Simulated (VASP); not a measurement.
Here is a VASP 6.6.1 calculation.

POSCAR

```
Hf7AsO16
1.0
   -0.8929106187      5.2124939765      5.2775973300
    4.2687115496      0.0000000000      5.2725637241
    5.1616221682      5.2124939765     -0.0050336059
Hf As O
7 1 16
Direct
    0.4549980003      0.2627349153      0.0020102805
    0.9404546395      0.7662049595      0.5070408454
    0.0101299178      0.7763009622      0.9465393620
    0.5086705338      0.2662762822      0.4509570924
    0.0586949784      0.2173358436      0.4936959353
    0.5594188258      0.7432291568      0.9755083797
    0.9979192741      0.2181304699      0.0519282703
    0.4809941305      0.6920737844      0.5481574715
    0.1351678939      0.8338371200      0.6039189982
    0.6080769180      0.3572498173      0.1175761644
    0.1330376126      0.4138290575      0.1320829009
    0.6359114501      0.9434076090      0.6542760520
    0.3843445035      0.6856445450      0.8390063930
    0.8720067875      0.1699416603      0.3761125760
    0.4057966356      0.0333202329      0.4103548314
    0.8915628337      0.5762364406      0.8805523380
    0.3084789093      0.0436675815      0.0222907118
    0.7608826034      0.5764316996      0.5328929099
    0.0098581329      0.1318276087      0.8050998680
    0.5161778243      0.6281489509      0.3183440264
    0.1877102072      0.4447787489      0.4790196537
    0.6953873473      0.9545827669      0.9882356373
    0.4653798490      0.3915642019      0.6881258972
    0.9806518311      0.8700567607      0.1918152764
```

Contents of INCAR.step1:

```
PREC = Accurate
ENCUT = 580
ISMEAR = -1
SIGMA = 0.01
LREAL = False
LASPH = True
NELM = 120
NELECT = 170.0
NBANDS = 104
GGA = PE
ALGO = Normal
EDIFF = 1E-5
LWAVE = True
LCHARG = False
GGA_COMPAT = False
```

File INCAR.step2:

```
PREC = Accurate
ENCUT = 580
EDIFF = 1E-6
ISMEAR = -1
SIGMA = 0.01
LREAL = False
LASPH = True
NELM = 120
ALGO = Normal
ISIF = 2
LWAVE = False
LCHARG = False
METAGGA = R2SCAN
LMIXTAU = True
NELECT = 170.0
NBANDS = 104
ISTART = 1
GGA_COMPAT = False
```

The input KPOINTS:

```
Automatic mesh
0
Gamma
  1 1 1
  0.25 0.25 0.25
```

Potentials or basis: VASP PAW PBE potentials, release 64 (Hf_pv, As, O).

Command:

```bash
$ cat potpaw_PBE.64/Hf_pv/POTCAR potpaw_PBE.64/As/POTCAR potpaw_PBE.64/O/POTCAR > POTCAR
$ cp INCAR.step1 INCAR
$ mpirun -np 1 vasp_std > vasp.out
$ cp INCAR.step2 INCAR
$ mpirun -np 1 vasp_std > vasp.out
```

(1) Predict the largest force.

Answers

(1) 0.318 eV/Å.

Caveat: the k points lie up to 0.55 Å⁻¹ apart; the cell carries a net charge on a neutralising background, which shifts energy and pressure; the PAW data sets were made with another functional, which shifts forces and pressure a little.

Run time: the r2SCAN single point behind this (24 atoms in its input) needed 12 min of wall time on one MPI rank of Intel Xeon 8481C. The host was shared with other jobs, which can slow a run.
